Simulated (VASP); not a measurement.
**NdZrS2: relaxation of cell and atoms with PBE**

Crystal: NdZrS2.

```xyz
4
Lattice="2.2994 1.3276 6.1558 -2.2994 1.3276 6.1558 0.0000 -2.6552 6.1558" Properties=species:S:1:pos:R:3 pbc="T T T"
Nd    0.0000    0.0000    6.0444
Zr    0.0000    0.0000    3.0572
S     0.0000    0.0000   10.4977
S     0.0000    0.0000   15.0205
```

The cell was generated, and may not be a known phase.

```yaml
Program: VASP 6.6.1
Task: relaxation of cell and atoms
Functional: PBE
Potentials_or_basis: VASP PAW PBE potentials, release 64 (Nd_3, Zr_sv, S), 4f in core
Cutoff: 500 eV
k_mesh: 5 × 5 × 5
Occupations: gaussian, width 0.2 eV
Spin: no spin polarisation
Dipole_correction: no
Further_INCAR_settings: ALGO = Normal; EDIFF = 1e-07; IBRION = 2; EDIFFG = -0.08; NSW = 36; ISIF = 3
```

```
Relaxed volume                        : 20.80 Å³/atom
Relaxed cell                          : a = 7.136 Å, b = 7.136 Å, c = 7.136 Å, α = 30.55°, β = 30.55°, γ = 30.55°
Space group after relaxing (to 0.1 Å) : R3m (No. 160)
Energy gained by relaxing             : 829.2 meV/atom
Ionic steps                           : 18
Pressure after relaxing               : 0.1 GPa
Largest force after relaxing          : 0.066 eV/Å
Band gap on the k mesh                : zero (an odd number of electrons rules out a gap without spin polarisation)
```

Forces on the atoms (eV/Å):
```
Nd   0.000  0.000 -0.004
Zr   0.000  0.000  0.015
S    0.000  0.000  0.055
S    0.000  0.000 -0.066
```

The path:
```csv
step,energy change (eV),largest force (eV/Å),pressure (GPa),volume (Å³)
1,0.0000,1.4728,-8.21,112.75
2,-0.9418,2.4884,5.90,90.54
3,-0.9650,2.2786,3.42,92.80
4,-1.5163,2.2011,2.03,92.12
5,-1.8771,2.3373,2.13,90.97
6,-2.3522,1.0390,-5.85,95.46
7,-2.3593,0.9431,-6.55,96.02
8,-2.6835,1.1869,-3.60,90.25
9,-2.7202,1.2388,-1.47,87.63
10,-2.9649,1.0646,1.39,84.11
11,-3.0481,1.1848,4.73,81.04
12,-3.2535,0.7164,-0.74,84.32
13,-3.2683,0.5886,-2.34,85.52
14,-3.3095,0.3057,-0.12,83.48
15,-3.3111,0.2681,0.46,83.00
16,-3.3153,0.1379,0.00,83.33
17,-3.3160,0.0921,-0.28,83.54
18,-3.3169,0.0663,0.09,83.22
```

Final structure:
```
Nd Zr S
1.0
     1.87986    1.08533    6.79801
    -1.87986    1.08533    6.79801
     0.00000   -2.17067    6.79801
Nd Zr S
1 1 2
Direct
  0.34832 0.34832 0.34832
  0.17291 0.17291 0.17291
  0.58427 0.58427 0.58427
  0.76915 0.76915 0.76915
```

Levels at points of the mesh, in eV from the Fermi level:
```tsv
k point	band 16	band 17	band 18	band 19	band 20	band 21
(0.00, 0.00, 0.00)	-3.27	-1.62	-0.09	-0.09	0.99	1.22
```

Run time: 15 min on 1 thread of Intel(R) Xeon(R) 6975P-C (Granite Rapids), with other jobs on the host, peak memory 0.44 GiB.

Caveat: the volume moved by over 15 % at a fixed basis, so the end points are rough; spin-orbit coupling is left out, which moves the levels of the heavy elements; the 4f electrons are frozen in the core, so they carry no moment and show no levels; an odd number of electrons without spin polarisation forces a metal; a magnetic or distorted state may lie lower; the run has no spin polarisation; the relaxation stopped at a loose force limit of 0.08 eV/Å, so its end isn't a converged minimum. With open d or f shells a metallic result of PBE can be an artefact of self-interaction; +U or a hybrid may open a gap.
